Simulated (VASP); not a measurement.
Set up this calculation in VASP 6.6.1, as the native input.

```yaml
Task: single point
Functional: PBE
Dispersion: D3(BJ)
Potentials_or_basis: VASP PAW PBE potentials, release 64 (Ga_d, P)
Cutoff: 400 eV
k_mesh: 9 × 9 × 1
Occupations: gaussian, width 0.05 eV
Spin: no spin polarisation
Dipole_correction: yes
Further_INCAR_settings: ALGO = Normal; EDIFF = 1e-06; NBANDS = 26; NELMDL = -8
```

The structure of GaP lies in POSCAR:

```
GaP
1.0
    3.8810980839      0.0000000000      0.0000000000
   -1.9405490420      3.3611295353      0.0000000000
    0.0000000000      0.0000000000     18.2908070583
Ga P
2 2
Direct
    0.3333333333      0.6666666667      0.2676428390
    0.6666666667      0.3333333333      0.5166971052
    0.6666666667      0.3333333333      0.2460252293
    1.0000000000      0.0000000000      0.4950794954
```

This cell differs from its parent crystal: layers slid over each other.

One way to write it, as run:

INCAR

```
  PREC = Accurate
  ENCUT = 400
  EDIFF = 1E-6
  ISMEAR = 0
  SIGMA = 0.05
  LREAL = F
  LASPH = T
  NELM = 120
  ALGO = Normal
  ISIF = 2
  LWAVE = F
  LCHARG = F
  LDIPOL = T
  IDIPOL = 3
  DIPOL = 0.5 0.5 0.381
  GGA = PE
  IVDW = 12
  NBANDS = 26
  GGA_COMPAT = F
  NELMDL = -8
```

KPOINTS

```
regular mesh
0
Gamma
  9 9 1
```

Potentials or basis: VASP PAW PBE potentials, release 64 (Ga_d, P).

The run is started by

```sh
$ cat potpaw_PBE.64/Ga_d/POTCAR potpaw_PBE.64/P/POTCAR > POTCAR
$ mpirun -np 1 vasp_std > vasp.out
```

Results of the run:

The largest force is 0.077 eV/Å and the band gap on the k mesh is 1.09 eV (least direct gap 1.49 eV). The dispersion energy per atom is -0.164 eV.

Caveat: the cell differs from its parent crystal (layers slid over each other).

It took 73 s on 1 thread of Intel Xeon 8481C (shared host), peak memory 0.31 GiB.
